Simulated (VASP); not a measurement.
# NiO (P4_2/mmc) in VASP: notebook

The runs below take NiO through relaxation of shape and atoms at fixed volume, single point, with PBE.

All numbers are computed with VASP 6.6.1; they aren't measurements. Logs are shortened: lines on timing, memory, paths and dates and some standing lists are left out, and cuts for length are marked.

## (1) The cell of the first run

It takes space group P4_2/mmc (No. 131, tetragonal). Conventional cell: a = 2.939 Å, b = 2.939 Å, c = 5.111 Å, α = 90.00°, β = 90.00°, γ = 90.00°. Within 2.6 Å of Ni (site symmetry mmm) lie 4 O at 1.95 Å. O (site symmetry -4m2) has 4 Ni at 1.95 Å and 2 O at 2.56 Å within 2.6 Å.

## (2) Relaxation of shape and atoms at fixed volume, PBE (volume scaled by 1.10)

INCAR reads:

```
SYSTEM = NiO
PREC     = Accurate       ! precision mode
ENCUT    = 600            ! plane-wave cutoff, eV
EDIFF    = 1E-6           ! SCF threshold, eV
ISMEAR   = 0              ! smearing method
SIGMA    = 0.1            ! smearing width, eV
LREAL    = .FALSE.        ! projectors in reciprocal space
LASPH    = .TRUE.         ! aspherical terms in the spheres
NELM     = 60             ! most SCF steps
ALGO     = Normal         ! electronic algorithm
ISIF     = 4              ! what is computed and relaxed
LWAVE    = .FALSE.        ! write WAVECAR
LCHARG   = .FALSE.        ! write CHGCAR
GGA      = PE             ! functional
IBRION   = 2              ! ionic algorithm
NSW      = 50             ! ionic steps
EDIFFG   = -0.01          ! ionic threshold
```

KPOINTS reads:

```
Automatic mesh
0
G
  16 16 10
  0 0 0
```

POSCAR reads:

```
NiO
1.0
    2.9387919373      0.0000000000      0.0000000000
    0.0000000000      2.9387919373      0.0000000000
    0.0000000000      0.0000000000      5.1110737442
Ni O
2 2
Direct
    0.0000000000      0.5000000000      0.5000000000
    0.5000000000      0.0000000000      0.0000000000
    0.0000000000      0.0000000000      0.2500000000
    0.0000000000      0.0000000000      0.7500000000
```

Potentials or basis: VASP PAW PBE potentials, release 64 (Ni, O).

The run is started by

```
> cat potpaw_PBE.64/Ni/POTCAR potpaw_PBE.64/O/POTCAR > POTCAR
> mpirun -np 1 vasp_std > vasp.out
```

OUTCAR:

```text
SYSTEM = NiO
   PREC = Accurate
   ENCUT = 600
   EDIFF = 1E-6
   ISMEAR = 0
   LREAL = .FALSE.
   LASPH = .TRUE.
   NELM = 60
   ISIF = 4
   GGA = PE
   IBRION = 2
   NSW = 50
   EDIFFG = -0.01

 ion  position               nearest neighbor table
   1  0.000  0.500  0.500-   3 1.95   4 1.95   3 1.95   4 1.95
   2  0.500  0.000  0.000-   3 1.95   4 1.95   3 1.95   4 1.95
   3  0.000  0.000  0.250-   1 1.95   2 1.95   1 1.95   2 1.95
   4  0.000  0.000  0.750-   1 1.95   2 1.95   1 1.95   2 1.95

  LATTYP: Found a simple tetragonal cell.
 ALAT       =     2.9387919373
 C/A-ratio  =     1.7391750941

  Lattice vectors:

 A1 = (   2.9387919373,   0.0000000000,   0.0000000000)
 A2 = (   0.0000000000,   2.9387919373,   0.0000000000)
 A3 = (   0.0000000000,   0.0000000000,   5.1110737442)

Analysis of symmetry for initial positions (statically):
=====================================================================
 Subroutine PRICEL returns:
 Original cell was already a primitive cell.

 Routine SETGRP: Setting up the symmetry group for a
 simple tetragonal supercell.

 Subroutine GETGRP returns: Found 16 space group operations
 (whereof  8 operations were pure point group operations)
 out of a pool of 16 trial point group operations.

The static configuration has the point symmetry D_2h.
 The point group associated with its full space group is D_4h.

Analysis of symmetry for dynamics (positions and initial velocities):
=====================================================================
 Subroutine PRICEL returns:
 Original cell was already a primitive cell.

 Routine SETGRP: Setting up the symmetry group for a
 simple tetragonal supercell.

 Subroutine GETGRP returns: Found 16 space group operations
 (whereof  8 operations were pure point group operations)
 out of a pool of 16 trial point group operations.

The dynamic configuration has the point symmetry D_2h.
 The point group associated with its full space group is D_4h.

 Subroutine INISYM returns: Found 16 space group operations
 (whereof  8 operations are pure point group operations),
 and found     1 'primitive' translations

----------------------------------------------------------------------------------------

                                     Primitive cell

  volume of cell :      44.1418

  direct lattice vectors                    reciprocal lattice vectors
     2.938791937  0.000000000  0.000000000     0.340275876  0.000000000  0.000000000
     0.000000000  2.938791937  0.000000000     0.000000000  0.340275876  0.000000000
     0.000000000  0.000000000  5.111073744     0.000000000  0.000000000  0.195653604

  length of vectors
     2.938791937  2.938791937  5.111073744     0.340275876  0.340275876  0.195653604

  position of ions in fractional coordinates (direct lattice)
     0.000000000  0.500000000  0.500000000
     0.500000000  0.000000000  0.000000000
     0.000000000  0.000000000  0.250000000
     0.000000000  0.000000000  0.750000000

  ion indices of the primitive-cell ions
   primitive index   ion index
                 1           1
                 2           2
                 3           3
                 4           4

----------------------------------------------------------------------------------------

 KPOINTS: Automatic mesh

Automatic generation of k-mesh.
 Grid dimensions read from file:
 generate k-points for:   16   16   10

 Generating k-lattice:

  Cartesian coordinates                     Fractional coordinates (reciprocal lattice)
     0.021267242  0.000000000  0.000000000     0.062500000  0.000000000  0.000000000
     0.000000000  0.021267242  0.000000000     0.000000000  0.062500000  0.000000000
     0.000000000  0.000000000  0.019565360     0.000000000  0.000000000  0.100000000

  Length of vectors
     0.021267242  0.021267242  0.019565360

  Shift w.r.t. Gamma in fractional coordinates (k-lattice)
     0.000000000  0.000000000  0.000000000

 Subroutine IBZKPT returns following result:
 ===========================================

 Found    270 irreducible k-points:

 Following reciprocal coordinates:
            Coordinates               Weight
  0.000000  0.000000  0.000000      1.000000
  0.062500  0.000000  0.000000      4.000000
  0.125000  0.000000  0.000000      4.000000
  0.187500  0.000000  0.000000      4.000000
  0.250000  0.000000  0.000000      4.000000
  0.312500  0.000000  0.000000      4.000000
[... 16 lines left out ...]
  0.437500  0.125000  0.000000      8.000000
  0.500000  0.125000  0.000000      4.000000
 [... further k-points ...]
   k-points           NKPTS =    270   k-points in BZ     NKDIM =    270   number of bands    NBANDS=     20
   number of dos      NEDOS =    301   number of ions     NIONS =      4
   total plane-waves  NPLWV =  24192
   dimension x,y,z NGX =    24 NGY =   24 NGZ =   42
   dimension x,y,z NGXF=    48 NGYF=   48 NGZF=   84
   ions per type =               2   2
   NGX,Y,Z   is equivalent  to a cutoff of  13.58, 13.58, 13.66 a.u.
   NGXF,Y,Z  is equivalent  to a cutoff of  27.15, 27.15, 27.32 a.u.
 SYSTEM =  NiO
   PREC   = accura    normal or accurate (medium, high low for compatibility)
   ISTART =      0    job   : 0-new  1-cont  2-samecut
   ICHARG =      2    charge: 1-file 2-atom 10-const
   ISPIN  =      1    spin polarized calculation?
   LNONCOLLINEAR =      F non collinear calculations
   LSORBIT =      F    spin-orbit coupling
   LASPH  =      T    aspherical Exc in radial PAW
   ENCUT  =  600.0 eV  44.10 Ry    6.64 a.u.   5.87  5.87 10.21*2*pi/ulx,y,z
   NELM   =     60;   NELMIN=  2; NELMDL= -5     # of ELM steps
   EDIFF  = 0.1E-05   stopping-criterion for ELM
   LREAL  =      F    real-space projection
   EDIFFG = -.1E-01   stopping-criterion for IOM
   NSW    =     50    number of steps for IOM
   IBRION =      2    ionic relax: 0-MD 1-quasi-New 2-CG
   NFREE  =      1    steps in history (QN), initial steepest desc. (CG)
   ISIF   =      4    stress and relaxation
   ISYM   =      2    0-nonsym 1-usesym 2-fastsym
   POTIM  = 0.5000    time-step for ionic-motion
   TEBEG  =    0.0;   TEEND  =   0.0 temperature during run
   PSTRESS=    0.0 pullay stress
   NELECT =      32.0000    total number of electrons
   NUPDOWN=      -1.0000    fix difference up-down
   EMIN   =  10.00;   EMAX   =-10.00  energy-range for DOS
   EFERMI =   0.00;   METHOD = LEGACY
   ISMEAR =     0;   SIGMA  =   0.10  broadening in eV -4-tet -1-fermi 0-gaus
   EFERMI_NEDOS =   21; number of points for ismear=-14 and -15
   IALGO  =     38    algorithm
   IMIX   =      4    mixing-type and parameters
     AMIX     =   0.40;   BMIX     =  1.00
     AMIX_MAG =   1.60;   BMIX_MAG =  1.00
  volume/ion in A,a.u.               =      11.04        74.47
  Fermi-wavevector in a.u.,A,eV,Ry     =   1.470646  2.779118 29.426685  2.162800
  Thomas-Fermi vector in A             =   2.585878
   LORBIT       =      0    0 simple, 1 ext, 2 COOP (PROOUT), +10 PAW based schemes
   GGA     = PE    functional components
   LHFCALC =     F    Hartree Fock is set to
   AEXX    =    0.0000 exact exchange contribution
   IVDW    =     0    specifies the selected vdW correction
   LEPSILON=     F    determine dielectric tensor
   LRPA    =     F    only Hartree local field effects (RPA)
 conjugate gradient relaxation of ions
 non-spin polarized calculation
 Gauss-broadening in eV      SIGMA  =   0.10
  energy-cutoff  :      600.00
  volume of cell :       44.14
 maximum number of plane-waves:      1497
 NGX is ok and might be reduce to    24
   NGX = 11   NGY = 11   NGZ = 21

--------------------------------------- Ionic step        1  -------------------------------------------

 number of electron      31.9999981 magnetization

 Free energy of the ion-electron system (eV)
  ---------------------------------------------------
  ext. energy  EPLUGINS =         0.00000000
  ---------------------------------------------------
  free energy    TOTEN  =       -24.09875708 eV

  energy without entropy =      -24.08658691  energy(sigma->0) =      -24.09267199

------------------------ aborting loop because EDIFF is reached ----------------------------------------

  FORCE on cell =-STRESS in cart. coord.  units (eV):
  Direction    XX          YY          ZZ          XY          YZ          ZX
  --------------------------------------------------------------------------------------
  -------------------------------------------------------------------------------------
  Total       -3.6901579     -3.6901579     -4.1435194      0.0000000      0.0000000      0.0000000
  in kB     -133.9385857   -133.9385857   -150.3938683      0.0000000      0.0000000      0.0000000
  external PRESSURE =    -139.4236799 kB  Pullay stress =       0.0000000 kB

 VOLUME and BASIS-vectors are now :
 -----------------------------------------------------------------------------
  energy-cutoff  :      600.00
  volume of cell :       44.14
      direct lattice vectors                 reciprocal lattice vectors
     2.938791937  0.000000000  0.000000000     0.340275876  0.000000000  0.000000000
     0.000000000  2.938791937  0.000000000     0.000000000  0.340275876  0.000000000
     0.000000000  0.000000000  5.111073744     0.000000000  0.000000000  0.195653604
[... 39 lines left out ...]
 POSITION                                       TOTAL-FORCE (eV/Angst)
 -----------------------------------------------------------------------------------
      0.00000      1.47208      2.54623         0.000000      0.000000      0.000000
      1.47208     -0.00000      5.09246        -0.000000      0.000000      0.000000
      0.00000      0.00000      1.27311        -0.000000      0.000000      0.000000
      0.00000      0.00000      3.81934        -0.000000      0.000000      0.000000
 -----------------------------------------------------------------------------------
    total drift:                                0.000000      0.000000      0.000000

  FREE ENERGIE OF THE ION-ELECTRON SYSTEM (eV)
  ---------------------------------------------------
  free  energy   TOTEN  =       -24.0999022701 eV

  energy  without entropy=      -24.0878539603  energy(sigma->0) =      -24.09387812

--------------------------------------- Ionic step        3  -------------------------------------------

 number of electron      31.9999981 magnetization

 Free energy of the ion-electron system (eV)
  ---------------------------------------------------
  ext. energy  EPLUGINS =         0.00000000
  ---------------------------------------------------
  free energy    TOTEN  =       -24.10010490 eV

  energy without entropy =      -24.08813073  energy(sigma->0) =      -24.09411781

 E-fermi :   5.3560     XC(G=0): -11.3810

 val. band max:        5.3553347824   @ k =   0.5000   0.3750   0.4000
 cond. band min:       5.3584437563   @ k =   0.5000   0.4375   0.5000
 fundamental gap:      0.0031089738
 Fermi energy:         5.3560361426

 k-point     1 :       0.0000    0.0000    0.0000
  band No.  band energies     occupation
      1     -14.6298      2.00000
      2     -13.2855      2.00000
      3      -2.7007      2.00000
      4       0.0362      2.00000
      5       0.0362      2.00000
      6       1.7098      2.00000
[... 12 lines left out ...]
     19       7.7068      0.00000
     20      11.7638      0.00000
[... 507 lines left out ...]
 k-point    24 :       0.5000    0.1250    0.0000
  band No.  band energies     occupation
      1     -13.9981      2.00000
      2     -13.1632      2.00000
      3      -1.5672      2.00000
      4      -1.5164      2.00000
      5       0.0258      2.00000
      6       0.2311      2.00000
[... 12 lines left out ...]
     19       9.9724      0.00000
     20      11.6388      0.00000

 [... further k-points ...]
[... 5 lines left out ...]
  --------------------------------------------------------------------------------------
  -------------------------------------------------------------------------------------
  Total       -3.7568857     -3.7568857     -3.7590732      0.0000000      0.0000000      0.0000000
  in kB     -136.3605486   -136.3605486   -136.4399460      0.0000000      0.0000000      0.0000000
  external PRESSURE =    -136.3870144 kB  Pullay stress =       0.0000000 kB

 VOLUME and BASIS-vectors are now :
 -----------------------------------------------------------------------------
  energy-cutoff  :      600.00
  volume of cell :       44.14
      direct lattice vectors                 reciprocal lattice vectors
     2.947492373 -0.000000000  0.000000000     0.339271446 -0.000000000  0.000000000
     0.000000000  2.947492373  0.000000000     0.000000000  0.339271446  0.000000000
     0.000000000  0.000000000  5.080944446     0.000000000  0.000000000  0.196813803

 POSITION                                       TOTAL-FORCE (eV/Angst)
 -----------------------------------------------------------------------------------
      0.00000      1.47375      2.54047         0.000000      0.000000      0.000000
      1.47375     -0.00000      0.00000         0.000000      0.000000      0.000000
      0.00000      0.00000      1.27024         0.000000     -0.000000      0.000000
      0.00000      0.00000      3.81071        -0.000000      0.000000     -0.000000
 -----------------------------------------------------------------------------------
    total drift:                                0.000000      0.000000     -0.000000

  FREE ENERGIE OF THE ION-ELECTRON SYSTEM (eV)
  ---------------------------------------------------
  free  energy   TOTEN  =       -24.1001048954 eV

  energy  without entropy=      -24.0881307332  energy(sigma->0) =      -24.09411781

 reached required accuracy - stopping structural energy minimisation
```

Run time: 11 min. Hardware: 1 thread of AMD EPYC 7R13, shared host; peak memory 0.34 GiB.

Results:

* Free energy: -24.1001 eV
* Energy gained by relaxing: 0.3 meV/atom
* Ionic steps: 3
* Pressure after relaxing: -13.6 GPa
* Band gap on the k mesh: zero (band 16 reaches 5.54 eV, above the bottom of band 17 at 5.19 eV)

The path:
| step | energy change (eV) | largest force (eV/Å) | pressure (GPa) | volume (Å³) |
| --- | --- | --- | --- | --- |
| 1 | 0.0000 | 0.0000 | -13.94 | 44.14 |
| 2 | -0.0011 | 0.0000 | -13.76 | 44.14 |
| 3 | -0.0013 | 0.0000 | -13.64 | 44.14 |

Final structure:
```yaml
crystal:
  lattice:
    - [2.94749, 0.00000, 0.00000]
    - [0.00000, 2.94749, 0.00000]
    - [0.00000, 0.00000, 5.08094]
  atoms:
    - { symbol: Ni, position: [0.00000, 0.50000, 0.50000] }
    - { symbol: Ni, position: [0.50000, 0.00000, 0.00000] }
    - { symbol: O, position: [0.00000, 0.00000, 0.25000] }
    - { symbol: O, position: [0.00000, 0.00000, 0.75000] }
```

Levels at points of the mesh, in eV from the Fermi level:
```
           k point  band 12  band 13  band 14  band 15  band 16  band 17  band 18  band 19  band 20
(0.00, 0.00, 0.00)    -1.08    -1.08    -1.03    -0.91    -0.84     1.42     1.42     2.35     6.41
(0.50, 0.00, 0.00)    -1.30    -1.06    -0.70    -0.49    -0.12     0.86     1.12     4.47     6.51
(0.50, 0.50, 0.00)    -1.31    -1.31    -1.00    -0.56     0.19     0.19     1.71     2.61     8.07
(0.00, 0.00, 0.50)    -1.38    -0.97    -0.97    -0.46    -0.46     0.81     0.81     4.18     4.18
(0.50, 0.00, 0.50)    -1.35    -1.35    -0.96    -0.77    -0.36     0.75     1.45     4.75     6.67
(0.50, 0.50, 0.50)    -1.35    -0.80    -0.80     0.01     0.01     0.31     0.31     4.69     4.69
```

Caveat: the cell differs from its parent crystal (volume scaled by 1.10); the run has no spin polarisation; semilocal functionals often make such compounds metallic where correlation or magnetic order opens a gap, which also shifts bond lengths. Spin polarisation is off, so any magnetic state and its effect on volume and gap are missing.

## (3) Single point, PBE (volume scaled by 0.88, then relaxed in part)

INCAR reads:

```
ALGO = Normal ; EDIFF = 1E-7
ENCUT = 520 ; GGA = PE
ISIF = 2 ; ISMEAR = 0
LASPH = T ; LCHARG = F
LREAL = F ; LWAVE = F
NBANDS = 24 ; NELM = 80
PREC = Accurate ; SIGMA = 0.1
```

KPOINTS reads:

```
k-points
0
Gamma
  16 16 10
```

POSCAR reads:

```
NiO
1.0
    2.6674197000      0.0000000000      0.0000000000
    0.0000000000      2.6674197000      0.0000000000
    0.0000000000      0.0000000000      4.9631466165
Ni O
2 2
Direct
    0.0000000000      0.5000000000      0.5000000000
    0.5000000000      0.0000000000      0.0000000000
    0.0000000000      0.0000000000      0.2500000000
    0.0000000000      0.0000000000      0.7500000000
```

Potentials or basis: VASP PAW PBE potentials, release 64 (Ni, O).

The run is started by

```
> cat potpaw_PBE.64/Ni/POTCAR potpaw_PBE.64/O/POTCAR > POTCAR
> mpirun -np 1 vasp_std > vasp.out
```

Wall time 81 s (1 thread of Intel Xeon 6975P-C (Granite Rapids), shared host); peak memory 0.29 GiB.

It converged, with:

| Quantity | Value |
| --- | --- |
| Free energy | -23.8486 eV |
| Pressure | 30.5 GPa |
| Band gap on the k mesh | zero (band 16 reaches 8.71 eV, above the bottom of band 17 at 8.30 eV) |

Stress tensor (GPa, compression positive):
```
30.23  0.00  0.00
 0.00 30.23  0.00
 0.00  0.00 31.18
```

Levels at points of the mesh, in eV from the Fermi level:
```tsv
k point	band 13	band 14	band 15	band 16	band 17	band 18	band 19	band 20
(0.00, 0.00, 0.00)	-1.63	-1.54	-1.43	-1.30	1.64	1.64	3.29	6.98
(0.50, 0.00, 0.00)	-1.57	-1.15	-0.79	-0.19	1.20	1.21	3.86	7.76
(0.50, 0.50, 0.00)	-1.56	-1.56	-0.46	0.24	0.24	2.31	2.33	8.29
(0.00, 0.00, 0.50)	-1.36	-1.36	-0.66	-0.66	0.82	0.82	5.15	5.15
(0.50, 0.00, 0.50)	-1.77	-1.47	-1.17	-0.43	1.23	1.68	4.60	7.79
(0.50, 0.50, 0.50)	-1.46	-1.46	-0.02	-0.02	0.69	0.69	4.68	4.68
```

Caveat: the cell differs from its parent crystal (volume scaled by 0.88, then relaxed in part); the run has no spin polarisation; semilocal functionals often make such compounds metallic where correlation or magnetic order opens a gap, which also shifts bond lengths. Spin polarisation is off, so any magnetic state and its effect on volume and gap are missing.

(Part 1 of 2 ends here.)
